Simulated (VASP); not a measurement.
Crystal: BeTe.

```
CELL_PARAMETERS angstrom
0.01340 2.82788 2.82788
2.82788 0.01340 2.82788
2.82788 2.82788 0.01340
ATOMIC_POSITIONS crystal
Be 0.00026 0.00026 0.00026
Te 0.24974 0.24974 0.24974
```

This cell differs from its parent crystal: epitaxial 111 strain -0.5%.

Base run:

```yaml
Program: VASP 6.6.1
Functional: r2SCAN
Potentials_or_basis: VASP PAW PBE potentials, release 64 (Be, Te)
Cutoff: 520 eV
k_mesh: 8 × 8 × 8
Occupations: gaussian, width 0.01 eV
Spin: no spin polarisation
```

Its results: band gap on the k mesh 2.33 eV (least direct gap 3.95 eV); pressure 0.7 GPa.

The run is repeated on the same cell with these changes: functional from r2SCAN to PBE; occupations from gaussian, width 0.01 eV to fermi-dirac, width 0.02 eV. What comes out?

Band gap on the k mesh 1.97 eV (least direct gap 3.53 eV); pressure 0.8 GPa.

Caveats: spin-orbit coupling is left out, which moves the levels of the heavy elements; the PAW data sets were made with another functional, which shifts forces and pressure a little (at least some runs).

A k mesh can miss the band edges.

Wall-clock times with 2 atoms in the input: PBE single point, 13 s; r2SCAN single point, 44 s. They ran on one MPI rank of Intel Xeon 6975P-C (Granite Rapids). Launch command: `mpirun -np 1 vasp_std > vasp.out`. Each time covers all that its run computed. The hosts were shared with other jobs.
